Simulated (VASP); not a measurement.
# HgTe (P3_221) in VASP: single point with PBE+D3(BJ)

Aim: the single point of HgTe with PBE+D3(BJ).

All numbers are computed with VASP 6.6.1; they aren't measurements. Logs are shortened: lines on timing, memory, paths and dates and some standing lists are left out, and cuts for length are marked.

## Step 1: The cell of the first run

The structure is trigonal, space group P3_221 (No. 154). Conventional cell: a = 4.521 Å, b = 4.521 Å, c = 10.241 Å, α = 90.00°, β = 90.00°, γ = 120.00°. Hg (site symmetry 2) has 6 Te at 2.75 to 3.60 Å within 3.6 Å. Te (site symmetry 2) has 6 Hg at 2.75 to 3.60 Å within 3.6 Å.

## Step 2: Single point, PBE+D3(BJ)

File INCAR:

```
SYSTEM = HgTe
PREC     = Accurate       ! precision mode
ENCUT    = 520            ! plane-wave cutoff, eV
EDIFF    = 1E-6           ! SCF threshold, eV
ISMEAR   = 0              ! smearing method
SIGMA    = 0.02           ! smearing width, eV
LREAL    = .False.        ! projectors in reciprocal space
LASPH    = .True.         ! aspherical terms in the spheres
NELM     = 80             ! most SCF steps
ALGO     = Normal         ! electronic algorithm
ISIF     = 2              ! what is computed and relaxed
LWAVE    = .False.        ! write WAVECAR
LCHARG   = .True.         ! write CHGCAR
GGA      = PE             ! functional
IVDW     = 12             ! dispersion correction
LELF     = .True.         ! ELF
LVHAR    = .True.       
NBANDS   = 36             ! bands
```

File KPOINTS:

```
regular mesh
0
Gamma
  12 12 4
  0 0 0
```

File POSCAR:

```
HgTe
1.0
    4.5213352494      0.0000000000      0.0000000000
   -2.2606676247      3.9155911851      0.0000000000
    0.0000000000      0.0000000000     10.2408597028
Hg Te
3 3
Direct
    0.6488170773      0.6488170773      0.0000000000
    0.3511829227      0.0000000000      0.6666666667
    0.0000000000      0.3511829227      0.3333333333
    0.5444838582      0.5444838582      0.5000000000
    0.4555161418      0.0000000000      0.1666666667
    0.0000000000      0.4555161418      0.8333333333
```

Potentials or basis: VASP PAW PBE potentials, release 64 (Hg, Te).

The run is started by

```console
$ cat potpaw_PBE.64/Hg/POTCAR potpaw_PBE.64/Te/POTCAR > POTCAR
$ mpirun -np 1 vasp_std > vasp.out
```

OUTCAR:

```text
SYSTEM = HgTe
   PREC = Accurate
   ENCUT = 520
   EDIFF = 1E-6
   ISMEAR = 0
   LREAL = .False.
   LASPH = .True.
   NELM = 80
   ISIF = 2
   GGA = PE
   IVDW = 12
 IVDW          = 12

 ion  position               nearest neighbor table
   1  0.649  0.649  0.000-   6 2.75   5 2.75   6 3.12   5 3.12   5 3.60   6 3.60
   2  0.351  0.000  0.667-   6 2.75   4 2.75   6 3.12   4 3.12   6 3.60   4 3.60
   3  0.000  0.351  0.333-   5 2.75   4 2.75   5 3.12   4 3.12   5 3.60   4 3.60
   4  0.544  0.544  0.500-   3 2.75   2 2.75   3 3.12   2 3.12   2 3.60   3 3.60
   5  0.456  0.000  0.167-   3 2.75   1 2.75   3 3.12   1 3.12   3 3.60   1 3.60
   6  0.000  0.456  0.833-   2 2.75   1 2.75   2 3.12   1 3.12   2 3.60   1 3.60

  LATTYP: Found a hexagonal cell.
 ALAT       =     4.5213352494
 C/A-ratio  =     2.2650078213

  Lattice vectors:

 A1 = (   4.5213352494,   0.0000000000,   0.0000000000)
 A2 = (  -2.2606676247,   3.9155911851,   0.0000000000)
 A3 = (   0.0000000000,   0.0000000000,  10.2408597028)

Analysis of symmetry for initial positions (statically):
=====================================================================
 Subroutine PRICEL returns:
 Original cell was already a primitive cell.

 Routine SETGRP: Setting up the symmetry group for a
 hexagonal supercell.

 Subroutine GETGRP returns: Found  6 space group operations
 (whereof  2 operations were pure point group operations)
 out of a pool of 24 trial point group operations.

The static configuration has the point symmetry C_2 .
 The point group associated with its full space group is D_3 .

Analysis of symmetry for dynamics (positions and initial velocities):
=====================================================================
 Subroutine PRICEL returns:
 Original cell was already a primitive cell.

 Routine SETGRP: Setting up the symmetry group for a
 hexagonal supercell.

 Subroutine GETGRP returns: Found  6 space group operations
 (whereof  2 operations were pure point group operations)
 out of a pool of 24 trial point group operations.

The dynamic configuration has the point symmetry C_2 .
 The point group associated with its full space group is D_3 .

 Subroutine INISYM returns: Found  6 space group operations
 (whereof  2 operations are pure point group operations),
 and found     1 'primitive' translations

----------------------------------------------------------------------------------------

                                     Primitive cell

  volume of cell :     181.3011

  direct lattice vectors                    reciprocal lattice vectors
     4.521335249  0.000000000  0.000000000     0.221173601  0.127694638  0.000000000
    -2.260667625  3.915591185  0.000000000     0.000000000  0.255389277  0.000000000
     0.000000000  0.000000000 10.240859703     0.000000000  0.000000000  0.097648052

  length of vectors
     4.521335249  4.521335249 10.240859703     0.255389277  0.255389277  0.097648052

  position of ions in fractional coordinates (direct lattice)
     0.648817077  0.648817077  0.000000000
     0.351182923  0.000000000  0.666666667
     0.000000000  0.351182923  0.333333333
     0.544483858  0.544483858  0.500000000
     0.455516142  0.000000000  0.166666667
     0.000000000  0.455516142  0.833333333

  ion indices of the primitive-cell ions
   primitive index   ion index
                 1           1
                 2           2
                 3           3
                 4           4
                 5           5
                 6           6

----------------------------------------------------------------------------------------

 KPOINTS: regular mesh

Automatic generation of k-mesh.
 Grid dimensions read from file:
 generate k-points for:   12   12    4

 Generating k-lattice:

  Cartesian coordinates                     Fractional coordinates (reciprocal lattice)
     0.018431133  0.010641220  0.000000000     0.083333333 -0.000000000  0.000000000
     0.000000000  0.021282440  0.000000000     0.000000000  0.083333333  0.000000000
     0.000000000  0.000000000  0.024412013     0.000000000  0.000000000  0.250000000

  Length of vectors
     0.021282440  0.021282440  0.024412013

  Shift w.r.t. Gamma in fractional coordinates (k-lattice)
     0.000000000  0.000000000  0.000000000

 Subroutine IBZKPT returns following result:
 ===========================================

 Found     69 irreducible k-points:

 Following reciprocal coordinates:
            Coordinates               Weight
  0.000000  0.000000  0.000000      1.000000
  0.083333  0.000000  0.000000      6.000000
  0.166667 -0.000000  0.000000      6.000000
  0.250000 -0.000000  0.000000      6.000000
  0.333333 -0.000000  0.000000      6.000000
  0.416667 -0.000000  0.000000      6.000000
[... 16 lines left out ...]
  0.166667 -0.000000  0.250000      6.000000
  0.000000  0.166667  0.250000      6.000000
 [... further k-points ...]
   k-points           NKPTS =     69   k-points in BZ     NKDIM =     69   number of bands    NBANDS=     36
   number of dos      NEDOS =    301   number of ions     NIONS =      6
   total plane-waves  NPLWV = 103680
   dimension x,y,z NGX =    36 NGY =   36 NGZ =   80
   dimension x,y,z NGXF=    72 NGYF=   72 NGZF=  160
   ions per type =               3   3
   NGX,Y,Z   is equivalent  to a cutoff of  13.24, 13.24, 12.99 a.u.
   NGXF,Y,Z  is equivalent  to a cutoff of  26.47, 26.47, 25.97 a.u.
 SYSTEM =  HgTe
   PREC   = accura    normal or accurate (medium, high low for compatibility)
   ISTART =      0    job   : 0-new  1-cont  2-samecut
   ICHARG =      2    charge: 1-file 2-atom 10-const
   ISPIN  =      1    spin polarized calculation?
   LNONCOLLINEAR =      F non collinear calculations
   LSORBIT =      F    spin-orbit coupling
   LASPH  =      T    aspherical Exc in radial PAW
   ENCUT  =  520.0 eV  38.22 Ry    6.18 a.u.   8.41  8.41 19.04*2*pi/ulx,y,z
   NELM   =     80;   NELMIN=  2; NELMDL= -5     # of ELM steps
   EDIFF  = 0.1E-05   stopping-criterion for ELM
   LREAL  =      F    real-space projection
   EDIFFG = 0.1E-04   stopping-criterion for IOM
   NSW    =      0    number of steps for IOM
   IBRION =     -1    ionic relax: 0-MD 1-quasi-New 2-CG
   NFREE  =      0    steps in history (QN), initial steepest desc. (CG)
   ISIF   =      2    stress and relaxation
   ISYM   =      2    0-nonsym 1-usesym 2-fastsym
   POTIM  = 0.5000    time-step for ionic-motion
   TEBEG  =    0.0;   TEEND  =   0.0 temperature during run
   PSTRESS=    0.0 pullay stress
   NELECT =      54.0000    total number of electrons
   NUPDOWN=      -1.0000    fix difference up-down
   EMIN   =  10.00;   EMAX   =-10.00  energy-range for DOS
   EFERMI =   0.00;   METHOD = LEGACY
   ISMEAR =     0;   SIGMA  =   0.02  broadening in eV -4-tet -1-fermi 0-gaus
   EFERMI_NEDOS =   21; number of points for ismear=-14 and -15
   IALGO  =     38    algorithm
   IMIX   =      4    mixing-type and parameters
     AMIX     =   0.40;   BMIX     =  1.00
     AMIX_MAG =   1.60;   BMIX_MAG =  1.00
  volume/ion in A,a.u.               =      30.22       203.91
  Fermi-wavevector in a.u.,A,eV,Ry     =   1.093300  2.066037 16.263104  1.195304
  Thomas-Fermi vector in A             =   2.229582
   LORBIT       =      0    0 simple, 1 ext, 2 COOP (PROOUT), +10 PAW based schemes
   GGA     = PE    functional components
   LHFCALC =     F    Hartree Fock is set to
   AEXX    =    0.0000 exact exchange contribution
   IVDW    =    12    specifies the selected vdW correction
   LEPSILON=     F    determine dielectric tensor
   LRPA    =     F    only Hartree local field effects (RPA)
 non-spin polarized calculation
 Gauss-broadening in eV      SIGMA  =   0.02
  energy-cutoff  :      520.00
  volume of cell :      181.30
 maximum number of plane-waves:      4940
 NGX is ok and might be reduce to    36
   NGX = 17   NGY = 17   NGZ = 39

 number of electron      54.0000002 magnetization

 Free energy of the ion-electron system (eV)
  ---------------------------------------------------
  ext. energy  EPLUGINS =         0.00000000
  ---------------------------------------------------
  free energy    TOTEN  =       -10.46999891 eV

  energy without entropy =      -10.46999891  energy(sigma->0) =      -10.46999891

 E-fermi :   4.0760     XC(G=0):  -9.4949

 val. band max:        3.9862112964   @ k =   0.0000   0.0000   0.5000
 cond. band min:       4.3795651344   @ k =   0.0000   0.0000   0.0000
 fundamental gap:      0.3933538380
 Fermi energy:         4.0760152413

 k-point     1 :       0.0000    0.0000    0.0000
  band No.  band energies     occupation
      1      -8.1687      2.00000
      2      -7.2736      2.00000
      3      -7.2736      2.00000
      4      -3.3960      2.00000
      5      -3.3960      2.00000
      6      -3.1755      2.00000
[... 28 lines left out ...]
     35       8.4756      0.00000
     36       9.3580      0.00000

 k-point     2 :       0.0833    0.0000    0.0000
  band No.  band energies     occupation
      1      -8.1281      2.00000
      2      -7.2646      2.00000
      3      -7.2554      2.00000
      4      -3.4080      2.00000
      5      -3.4043      2.00000
      6      -3.1831      2.00000
[... 28 lines left out ...]
     35       8.7316      0.00000
     36       9.7446      0.00000

 k-point     3 :       0.1667   -0.0000    0.0000
  band No.  band energies     occupation
      1      -8.0113      2.00000
      2      -7.2424      2.00000
      3      -7.2044      2.00000
      4      -3.4249      2.00000
      5      -3.4092      2.00000
      6      -3.1697      2.00000
[... 28 lines left out ...]
     35       9.0016      0.00000
     36       9.4403      0.00000
[... 742 lines left out ...]
 k-point    23 :       0.1667   -0.0000    0.2500
  band No.  band energies     occupation
      1      -7.9550      2.00000
      2      -7.5163      2.00000
      3      -6.9706      2.00000
      4      -3.5784      2.00000
      5      -3.2709      2.00000
      6      -3.1531      2.00000
[... 28 lines left out ...]
     35       9.0019      0.00000
     36       9.1811      0.00000

 k-point    24 :       0.0000    0.1667    0.2500
  band No.  band energies     occupation
      1      -7.9498      2.00000
      2      -7.5312      2.00000
      3      -6.9582      2.00000
      4      -3.5792      2.00000
      5      -3.2762      2.00000
      6      -3.1856      2.00000
[... 28 lines left out ...]
     35       9.1139      0.00000
     36       9.7004      0.00000

 [... further k-points ...]

------------------------ aborting loop because EDIFF is reached ----------------------------------------

 Edisp (eV)   -2.48117

 E8    (eV) :    -1.1384

  FORCE on cell =-STRESS in cart. coord.  units (eV):
  Direction    XX          YY          ZZ          XY          YZ          ZX
  --------------------------------------------------------------------------------------
  -------------------------------------------------------------------------------------
  Total       0.18645     0.18645     0.19333     0.00000    -0.00000     0.00000
  in kB       1.64766     1.64766     1.70847     0.00000    -0.00000     0.00000
  external pressure =        1.67 kB  Pullay stress =        0.00 kB

 VOLUME and BASIS-vectors are now :
 -----------------------------------------------------------------------------
  energy-cutoff  :      520.00
  volume of cell :      181.30
      direct lattice vectors                 reciprocal lattice vectors
     4.521335249  0.000000000  0.000000000     0.221173601  0.127694638  0.000000000
    -2.260667625  3.915591185  0.000000000     0.000000000  0.255389277  0.000000000
     0.000000000  0.000000000 10.240859703     0.000000000  0.000000000  0.097648052

 POSITION                                       TOTAL-FORCE (eV/Angst)
 -----------------------------------------------------------------------------------
      1.46676      2.54050      0.00000         0.000779      0.001348      0.000000
      1.58782      0.00000      6.82724        -0.001557      0.000000     -0.000000
     -0.79391      1.37509      3.41362         0.000779     -0.001348      0.000000
      1.23090      2.13198      5.12043         0.011391      0.019730      0.000000
      2.05954      0.00000      1.70681        -0.022782      0.000000     -0.000000
     -1.02977      1.78361      8.53405         0.011391     -0.019730      0.000000
 -----------------------------------------------------------------------------------
    total drift:                                0.000002      0.000003     -0.000000

  FREE ENERGIE OF THE ION-ELECTRON SYSTEM (eV)
  ---------------------------------------------------
  free  energy   TOTEN  =       -12.9511703706 eV

  energy  without entropy=      -12.9511703706  energy(sigma->0) =      -12.95117037
```

It took 4.5 min on 1 thread of Intel Xeon Platinum 8488C (Sapphire Rapids), shared host; peak memory 0.55 GiB.

What came out:

| Item | Value |
| --- | --- |
| Free energy | -12.9512 eV |
| Pressure | 0.2 GPa |
| Largest force | 0.023 eV/Å |
| Band gap on the k mesh | 0.39 eV (least direct gap 0.60 eV) |
| Dispersion energy per atom | -0.414 eV |

Forces in eV/Å, atoms in the order of the input:
```
Hg   0.001  0.001  0.000
Hg  -0.002  0.000  0.000
Hg   0.001 -0.001  0.000
Te   0.011  0.020  0.000
Te  -0.023  0.000  0.000
Te   0.011 -0.020  0.000
```

Caveat: spin-orbit coupling is left out, which moves the levels of the heavy elements.
